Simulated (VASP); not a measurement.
Wanted: the native input for a VASP 6.6.1 run.

* Task: single point
* Functional: PBE
* Potentials or basis: VASP PAW PBE potentials, release 64 (Ru_pv, Br, Cl)
* Cutoff: 520 eV
* k mesh: 4 × 4 × 4
* Occupations: gaussian, width 0.1 eV
* Spin: collinear spin, ferromagnetic start
* Starting moments: [1.0, 0.0, 0.0, 0.0, 0.0, 0.0] μB
* Dipole correction: no
* Further INCAR settings: ALGO = Normal; EDIFF = 1e-06; NBANDS = 38

The structure of RuBrCl4 lies in POSCAR:

```
RuBrCl4
1.0
    5.1632481500      0.0000000000      0.0000000000
    0.0000000000      5.1632481500      0.0000000000
    0.0000000000      0.0000000000      5.1632481500
Ru Br Cl
1 1 4
Direct
    0.0000000000      0.0000000000      0.0000000000
    0.5000000000      0.5000000000      0.5000000000
    0.1480000000      0.1480000000      0.1480000000
    0.1480000000      0.8520000000      0.8520000000
    0.8520000000      0.8520000000      0.1480000000
    0.8520000000      0.1480000000      0.8520000000
```

The cell was generated, and may not be a known phase.

One way to write it, as run:

INCAR

```
PREC = Accurate ; ENCUT = 520
EDIFF = 1E-6 ; ISMEAR = 0
SIGMA = 0.1 ; LREAL = F
LASPH = T ; NELM = 150
ALGO = Normal ; ISIF = 2
LWAVE = F ; LCHARG = F
ISPIN = 2 ; MAGMOM = 1 0 0 0 0 0
LORBIT = 11 ; LMAXMIX = 4
GGA = PE ; NBANDS = 38
```

KPOINTS

```
Automatic mesh
0
Gamma
  4 4 4
```

Potentials or basis: VASP PAW PBE potentials, release 64 (Ru_pv, Br, Cl).

Command:

```bash
$ cat potpaw_PBE.64/Ru_pv/POTCAR potpaw_PBE.64/Br/POTCAR potpaw_PBE.64/Cl/POTCAR > POTCAR
$ mpirun -np 1 vasp_std > vasp.out
```

Results of the run:

| Quantity | Value |
| --- | --- |
| Pressure | 277.7 GPa |
| Largest force | 135.106 eV/Å |
| Net moment | 0.00 μB per cell |
| Valence electrons inside the program's atomic spheres | Ru 20.90; Br 4.85; Cl 5.59 |

Caveat: atoms lie so close that the PAW spheres overlap strongly, which falsifies energies and pressures; the cell stands under pressure; forces of over 1 eV/Å act on the atoms, so gaps and moduli don't describe the material at rest.

It took 55 s on 1 thread of Intel(R) Xeon(R) 6975P-C (Granite Rapids), on a shared host, peak memory 0.31 GiB.
